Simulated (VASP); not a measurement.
Wanted: the native input for a VASP 6.6.1 run.

| Quantity | Value |
| --- | --- |
| Task | single point |
| Functional | r2SCAN |
| Potentials or basis | VASP PAW PBE potentials, release 64 (Zr_sv, O) |
| Cutoff | 520 eV |
| k mesh | 8 × 8 × 8 |
| Occupations | gaussian, width 0.05 eV |
| Spin | no spin polarisation |
| Dipole correction | no |
| Further INCAR settings | ALGO = Normal; EDIFF = 1e-06; NBANDS = 19 |

ZrO2:

```
Zr O
1.0
     0.00000    2.45895    2.61105
     2.45895    0.00000    2.61105
     2.45895    2.45895    0.00000
Zr O
1 2
Cartesian
  0.0000 0.0000 0.0000
  1.2295 1.2295 1.3055
  3.6884 3.6884 3.9166
```

This cell differs from its parent crystal: strain -0.030 along x and y, +0.030 along z.

These files were run (other wordings do the same):

POSCAR

```
ZrO2
1.0
    0.0000000000      2.4589500000      2.6110500000
    2.4589500000      0.0000000000      2.6110500000
    2.4589500000      2.4589500000      0.0000000000
Zr O
1 2
Direct
    0.0000000000      0.0000000000      0.0000000000
    0.2500000000      0.2500000000      0.2500000000
    0.7500000000      0.7500000000      0.7500000000
```

INCAR.step1

```
ALGO = Normal
EDIFF = 1E-4
ENCUT = 520
GGA = PE
ISMEAR = 0
LASPH = True
LCHARG = False
LREAL = False
LWAVE = True
NBANDS = 19
NELM = 100
PREC = Accurate
SIGMA = 0.05
```

INCAR.step2

```
ALGO = Normal
EDIFF = 1E-6
ENCUT = 520
ISIF = 2
ISMEAR = 0
ISTART = 1
LASPH = True
LCHARG = False
LMIXTAU = True
LREAL = False
LWAVE = False
METAGGA = R2SCAN
NBANDS = 19
NELM = 100
PREC = Accurate
SIGMA = 0.05
```

KPOINTS

```
k-points
0
Gamma
  8 8 8
```

Potentials or basis: VASP PAW PBE potentials, release 64 (Zr_sv, O).

Run with:

```bash
$ cat potpaw_PBE.64/Zr_sv/POTCAR potpaw_PBE.64/O/POTCAR > POTCAR
$ cp INCAR.step1 INCAR
$ mpirun -np 1 vasp_std > vasp.out
$ cp INCAR.step2 INCAR
$ mpirun -np 1 vasp_std > vasp.out
```

Results of the run:

```json
{"Pressure": "12.6 GPa", "Band gap on the k mesh": "3.33 eV (least direct gap 3.87 eV)"}
```

Caveat: the cell differs from its parent crystal (strain -0.030 along x and y, +0.030 along z); the cell stands under pressure; the PAW data sets were made with another functional, which shifts forces and pressure a little.

Wall time 2.7 min on 1 thread of Intel(R) Xeon(R) Platinum 8259CL CPU @ 2.50GHz (Skylake/Cascade Lake), on a shared host, peak memory 0.18 GiB.
